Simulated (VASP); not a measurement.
Wanted: the native input for a VASP 6.6.1 run.

| Property | Result |
| --- | --- |
| Task | single point |
| Functional | PBEsol |
| Potentials or basis | VASP PAW PBE potentials, release 64 (Mn_pv, S) |
| Cutoff | 520 eV |
| k mesh | 7 × 7 × 7 |
| Occupations | gaussian, width 0.05 eV |
| Spin | collinear spin, ferromagnetic start |
| Starting moments | [5.0, 5.0, 0.0, 0.0] μB |
| Hubbard terms | Mn d U = 4.0 eV |
| Dipole correction | no |
| Further INCAR settings | ALGO = Normal; EDIFF = 1e-06; NBANDS = 31 |

The structure of MnS lies in POSCAR:

```
MnS
1.0
    0.0000000000      2.8000000000      2.8000000000
    2.8000000000      0.0000000000      2.8000000000
    5.6000000000      5.6000000000      0.0000000000
Mn S
2 2
Direct
    0.0000000000      0.0000000000      0.0000000000
    0.0000000000      0.0000000000      0.5000000000
    0.7500000000      0.7500000000      0.3750000000
    0.7500000000      0.7500000000      0.8750000000
```

One way to write it, as run:

INCAR

```
SYSTEM = MnS
PREC = Accurate
ENCUT = 520
EDIFF = 1E-6
ISMEAR = 0
SIGMA = 0.05
LREAL = .FALSE.
LASPH = .TRUE.
NELM = 150
ALGO = Normal
ISIF = 2
LWAVE = .FALSE.
LCHARG = .TRUE.
ISPIN = 2
MAGMOM = 5 5 0 0
LORBIT = 11
LMAXMIX = 4
LDAU = .TRUE.
LDAUTYPE = 2
LDAUL = 2 -1
LDAUU = 4 0
LDAUJ = 0 0
LDAUPRINT = 1
GGA = PS
LELF = .TRUE.
LVHAR = .TRUE.
NBANDS = 31
```

KPOINTS

```
regular mesh
0
G
  7 7 7
  0 0 0
```

Potentials or basis: VASP PAW PBE potentials, release 64 (Mn_pv, S).

Command:

```bash
$ cat potpaw_PBE.64/Mn_pv/POTCAR potpaw_PBE.64/S/POTCAR > POTCAR
$ mpirun -np 1 vasp_std > vasp.out
```

Results of the run:

```
Pressure                                              : 2.5 GPa
Band gap on the k mesh                                : 1.09 eV
Net moment                                            : 10.00 μB per cell
Site moments                                          : Mn +4.57; S +0.03 μB
Valence electrons inside the program's atomic spheres : Mn 11.37; S 3.77
```

Caveat: the PAW data sets were made with another functional, which shifts forces and pressure a little; an odd mesh through Γ misses points on the zone boundary, where band edges can lie; the run started ferromagnetic, and an antiferromagnetic order may lie lower in energy.

It took 4.5 min on 1 thread of Intel(R) Xeon(R) Platinum 8488C (Sapphire Rapids), with other jobs on the host, peak memory 0.35 GiB.
